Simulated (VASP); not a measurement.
# Si16N (a cell with a defect) in VASP: a series of runs, part 2 of 3

VASP 6.6.1. Earlier steps stand in the parts before.

### 4 Single point, PBEsol, collinear spin, zero start

The input, INCAR:

```
SYSTEM = Si16N
PREC     = Accurate       ! precision mode
ENCUT    = 520            ! plane-wave cutoff, eV
EDIFF    = 1E-6           ! SCF threshold, eV
ISMEAR   = 0              ! smearing method
SIGMA    = 0.05           ! smearing width, eV
LREAL    = Auto         
LASPH    = .TRUE.         ! aspherical terms in the spheres
NELM     = 150            ! most SCF steps
ALGO     = Normal         ! electronic algorithm
ISIF     = 2              ! what is computed and relaxed
LWAVE    = .FALSE.        ! write WAVECAR
LCHARG   = .FALSE.        ! write CHGCAR
ISPIN    = 2              ! spin polarisation
MAGMOM   = 0 0 0 0 0 0 0 0 0 0 0 0 0 0 0 0 0 ! initial moments
LORBIT   = 11             ! projections on sites
GGA      = PS             ! functional
NBANDS   = 52             ! bands
```

The input, KPOINTS:

```
regular mesh
0
G
  2 2 2
  0 0 0
```

The input, POSCAR:

```
Si16N
1.0
    0.0000000000      5.4300000000      5.4300000000
    5.4300000000      0.0000000000      5.4300000000
    5.4300000000      5.4300000000      0.0000000000
Si N
16 1
Direct
    0.0074338858      0.0032639042     -0.0107289134
    0.1291960405      0.0799214549      0.1592767035
    0.0325725599     -0.0620066298      0.5282335175
    0.1449728361      0.1109372928      0.6162052486
   -0.0284186004      0.5352788214      0.0291906077
    0.1345016575      0.6375499079      0.1341819521
    0.0165358195      0.4842711786      0.5101032228
    0.1507814917      0.5677453959      0.6686142726
    0.4913064457      0.0444939227     -0.0248086556
    0.6309313076      0.1418383057      0.1168963168
    0.5202290055      0.0015026703      0.4925651013
    0.6620351750      0.1276342541      0.6011968692
    0.5096784530      0.5158598527      0.0001570902
    0.6004264273      0.6751938306      0.1243059853
    0.5223481584      0.4985844383      0.4977212707
    0.6411817680      0.6285953959      0.6252867403
    0.9500488029      0.3022270718      0.2231998158
```

Potentials or basis: VASP PAW PBE potentials, release 64 (Si, N).

Run with:

```console
$ cat potpaw_PBE.64/Si/POTCAR potpaw_PBE.64/N/POTCAR > POTCAR
$ mpirun -np 1 vasp_std > vasp.out
```

OUTCAR:

```text
SYSTEM = Si16N
   PREC = Accurate
   ENCUT = 520
   EDIFF = 1E-6
   ISMEAR = 0
   LREAL = Auto
   LASPH = .TRUE.
   NELM = 150
   ISIF = 2
   ISPIN = 2
   LORBIT = 11
   GGA = PS

 ion  position               nearest neighbor table
   1  0.007  0.003  0.989-   6 2.30   2 2.34   4 2.34  10 2.36
   2  0.129  0.080  0.159-  17 1.69   3 2.32   1 2.34   9 2.35   5 2.86
   3  0.033  0.938  0.528-   2 2.32   8 2.32   4 2.36  12 2.37
   4  0.145  0.111  0.616-   1 2.34   7 2.34  11 2.36   3 2.36
   5  0.972  0.535  0.029-  17 1.68  14 2.33   6 2.34   8 2.34   2 2.86
   6  0.135  0.638  0.134-   1 2.30   5 2.34  13 2.35   7 2.36
   7  0.017  0.484  0.510-   4 2.34  16 2.36   6 2.36   8 2.38
   8  0.151  0.568  0.669-   3 2.32   5 2.34  15 2.36   7 2.38
   9  0.491  0.044  0.975-  14 2.32   2 2.35  12 2.37  10 2.38
  10  0.631  0.142  0.117-  13 2.35  11 2.36   1 2.36   9 2.38
  11  0.520  0.002  0.493-  16 2.34   4 2.36  10 2.36  12 2.36
  12  0.662  0.128  0.601-  15 2.33  11 2.36   3 2.37   9 2.37
  13  0.510  0.516  0.000-  10 2.35  16 2.35   6 2.35  14 2.36
  14  0.600  0.675  0.124-   9 2.32   5 2.33  13 2.36  15 2.37
  15  0.522  0.499  0.498-  12 2.33  16 2.36   8 2.36  14 2.37
  16  0.641  0.629  0.625-  11 2.34  13 2.35   7 2.36  15 2.36
  17  0.950  0.302  0.223-   5 1.68   2 1.69

  LATTYP: Found a face centered cubic cell.
 ALAT       =    10.8600000000

  Lattice vectors:

 A1 = (   0.0000000000,   5.4300000000,   5.4300000000)
 A2 = (   5.4300000000,   0.0000000000,   5.4300000000)
 A3 = (   5.4300000000,   5.4300000000,   0.0000000000)

Analysis of symmetry for initial positions (statically):
=====================================================================
 Subroutine PRICEL returns:
 Original cell was already a primitive cell.

 Routine SETGRP: Setting up the symmetry group for a
 face centered cubic supercell.

 Subroutine GETGRP returns: Found  1 space group operations
 (whereof  1 operations were pure point group operations)
 out of a pool of 48 trial point group operations.

The static configuration has the point symmetry C_1 .
[... 591 lines left out ...]
 Fermi energy:         5.7424474373

 spin component 2

 k-point     1 :       0.0000    0.0000    0.0000
  band No.  band energies     occupation
      1      -9.4741      1.00000
      2      -5.7718      1.00000
      3      -4.0268      1.00000
      4      -3.7818      1.00000
      5      -3.7338      1.00000
      6      -3.2856      1.00000
[... 381 lines left out ...]
     45       9.8964      0.00000
     46      10.1492      0.00000
 [bands above 46 left out]

------------------------ aborting loop because EDIFF is reached ----------------------------------------

  FORCE on cell =-STRESS in cart. coord.  units (eV):
  Direction    XX          YY          ZZ          XY          YZ          ZX
  --------------------------------------------------------------------------------------
  -------------------------------------------------------------------------------------
  Total        4.2372444      3.6581582      3.5376727     -2.9301082     -4.0506776      2.8986007
  in kB       21.2014037     18.3038978     17.7010384    -14.6610392    -20.2679009     14.5033886
  external PRESSURE =      19.0687800 kB  Pullay stress =       0.0000000 kB

 VOLUME and BASIS-vectors are now :
 -----------------------------------------------------------------------------
  energy-cutoff  :      520.00
  volume of cell :      320.21
      direct lattice vectors                 reciprocal lattice vectors
     0.000000000  5.430000000  5.430000000    -0.092081031  0.092081031  0.092081031
     5.430000000  0.000000000  5.430000000     0.092081031 -0.092081031  0.092081031
     5.430000000  5.430000000  0.000000000     0.092081031  0.092081031 -0.092081031

 POSITION                                       TOTAL-FORCE (eV/Angst)
 -----------------------------------------------------------------------------------
      5.38947      5.41211      0.05809         0.044829      0.019463      0.036524
      1.29885      1.56641      1.13551         0.060131      0.034037     -0.001997
      7.96161      3.04518      5.27017         0.007498      0.035496     -0.025016
      3.94838      4.13320      1.38959         0.000523      0.008931     -0.007111
      3.06507      5.43419      8.18225         0.003047     -0.084119      0.095796
      4.19050      1.45895      4.19224        -0.011293     -0.035304      0.017911
[... 9 lines left out ...]
      6.80858      6.87692      6.89489        -0.033170     -0.017210     -0.009691
      2.85307      6.37074      6.79986         0.051447      0.090627     -0.050329
 -----------------------------------------------------------------------------------
    total drift:                               -0.006198     -0.001801      0.005205

  FREE ENERGIE OF THE ION-ELECTRON SYSTEM (eV)
  ---------------------------------------------------
  free  energy   TOTEN  =       -97.9092665636 eV

  energy  without entropy=      -97.9034231518  energy(sigma->0) =      -97.90634486

 total charge

# of ion       s       p       d       tot
------------------------------------------
    1        0.751   0.960   0.000   1.711
    2        0.751   0.956   0.000   1.706
    3        0.763   0.921   0.000   1.684
    4        0.745   0.939   0.000   1.684
    5        0.753   0.959   0.000   1.711
    6        0.752   0.955   0.000   1.708
[... 9 lines left out ...]
   16        0.742   0.949   0.000   1.691
   17        1.274   2.512   0.000   3.786
--------------------------------------------------
tot         13.280  17.569   0.000  30.849

 magnetization (x)

# of ion       s       p       d       tot
------------------------------------------
    1       -0.000  -0.000   0.000  -0.000
    2       -0.000  -0.000   0.000  -0.000
    3       -0.000  -0.000   0.000  -0.000
    4        0.000  -0.000   0.000  -0.000
    5       -0.000  -0.000   0.000  -0.000
    6       -0.000  -0.000   0.000  -0.000
[... 9 lines left out ...]
   16       -0.000  -0.000   0.000  -0.000
   17       -0.000  -0.000   0.000  -0.000
--------------------------------------------------
tot         -0.000  -0.000   0.000  -0.000
```

stdout:

```text
POSCAR found type information on POSCAR SiN
 POSCAR found :  2 types and      17 ions
 scaLAPACK will be used
 -----------------------------------------------------------------------------
|                                                                             |
|                                                                             |
|     You enforced a specific xc type in the INCAR file but a different       |
|     I HOPE YOU KNOW WHAT YOU ARE DOING!                                     |
|                                                                             |
 -----------------------------------------------------------------------------

 LDA part: xc-table for (Slater+PW92), standard interpolation
 POSCAR, INCAR and KPOINTS ok, starting setup
 FFT: planning ... GRIDC
 FFT: planning ... GRID_SOFT
 FFT: planning ... GRID
 WAVECAR not read
 entering main loop
```

It took 4.1 min on 1 thread of Intel Xeon 6975P-C (Granite Rapids), shared host; peak memory 0.71 GiB.

Results:

| Quantity | Value |
| --- | --- |
| Free energy | -97.9093 eV |
| Pressure | 1.9 GPa |
| Largest force | 0.128 eV/Å |
| Net moment | 0.00 μB per cell |
| Valence electrons inside the program's atomic spheres | Si 1.71, 1.68, 1.70, 1.69, 1.67 (each value once); N 3.79 |

Forces in eV/Å, atoms in the order of the input:
```
Si   0.045  0.019  0.037
Si   0.060  0.034 -0.002
Si   0.007  0.035 -0.025
Si   0.001  0.009 -0.007
Si   0.003 -0.084  0.096
Si  -0.011 -0.035  0.018
Si  -0.040 -0.027 -0.002
Si  -0.039 -0.001 -0.030
Si   0.027  0.002 -0.006
Si   0.008  0.005  0.005
Si  -0.003  0.013 -0.009
Si  -0.003  0.018 -0.016
Si  -0.013 -0.021  0.002
Si  -0.018 -0.027  0.003
Si  -0.042 -0.013 -0.003
Si  -0.033 -0.017 -0.010
N    0.051  0.091 -0.050
```

Stress tensor (GPa, compression positive):
```
 2.12 -1.47  1.45
-1.47  1.83 -2.03
 1.45 -2.03  1.77
```

Levels at points of the mesh, in eV from the Fermi level:
Spin up:
```csv
k point,band 31,band 32,band 33,band 34,band 35,band 36,band 37,band 38,band 39,band 40
"(0.00, 0.00, 0.00)",-0.82,-0.70,-0.26,0.02,0.13,0.57,0.81,0.87,0.98,1.23
"(0.50, 0.00, 0.00)",-1.12,-0.65,-0.60,-0.50,-0.21,1.38,1.45,1.57,1.72,1.80
"(0.00, 0.50, 0.00)",-1.03,-0.73,-0.59,-0.35,0.49,1.25,1.49,1.62,1.63,1.81
"(0.00, 0.00, 0.50)",-0.99,-0.72,-0.63,-0.40,-0.27,1.40,1.48,1.52,1.65,1.89
"(0.50, 0.50, 0.50)",-1.09,-0.68,-0.58,-0.54,-0.11,1.34,1.43,1.53,1.64,1.74
"(0.50, 0.50, 0.00)",-1.23,-1.19,-1.01,-0.54,-0.13,1.47,1.56,2.39,2.47,2.63
"(0.00, 0.50, 0.50)",-1.28,-1.18,-1.01,-0.81,0.34,1.33,1.53,2.36,2.50,2.55
"(0.50, 0.00, 0.50)",-1.27,-1.20,-1.04,-0.74,-0.02,1.47,1.56,2.37,2.42,2.69
```
Spin down:
| k point | band 32 | band 33 | band 34 | band 35 | band 36 | band 37 | band 38 | band 39 |
| --- | --- | --- | --- | --- | --- | --- | --- | --- |
| (0.00, 0.00, 0.00) | -0.70 | -0.26 | 0.02 | 0.13 | 0.57 | 0.81 | 0.87 | 0.98 |
| (0.50, 0.00, 0.00) | -0.65 | -0.60 | -0.50 | -0.21 | 1.38 | 1.45 | 1.57 | 1.72 |
| (0.00, 0.50, 0.00) | -0.73 | -0.59 | -0.35 | 0.49 | 1.25 | 1.49 | 1.62 | 1.63 |
| (0.00, 0.00, 0.50) | -0.72 | -0.63 | -0.40 | -0.27 | 1.40 | 1.48 | 1.52 | 1.65 |
| (0.50, 0.50, 0.50) | -0.68 | -0.58 | -0.54 | -0.11 | 1.34 | 1.43 | 1.53 | 1.64 |
| (0.50, 0.50, 0.00) | -1.19 | -1.01 | -0.54 | -0.13 | 1.47 | 1.56 | 2.39 | 2.47 |
| (0.00, 0.50, 0.50) | -1.18 | -1.01 | -0.81 | 0.34 | 1.33 | 1.53 | 2.36 | 2.50 |
| (0.50, 0.00, 0.50) | -1.20 | -1.04 | -0.74 | -0.02 | 1.47 | 1.56 | 2.37 | 2.42 |

Caveat: the k points lie up to 0.50 Å⁻¹ apart; no moment was typed at the start, so none could form; the PAW data sets were made with another functional, which shifts forces and pressure a little.

(Part 2 of 3 ends here.)
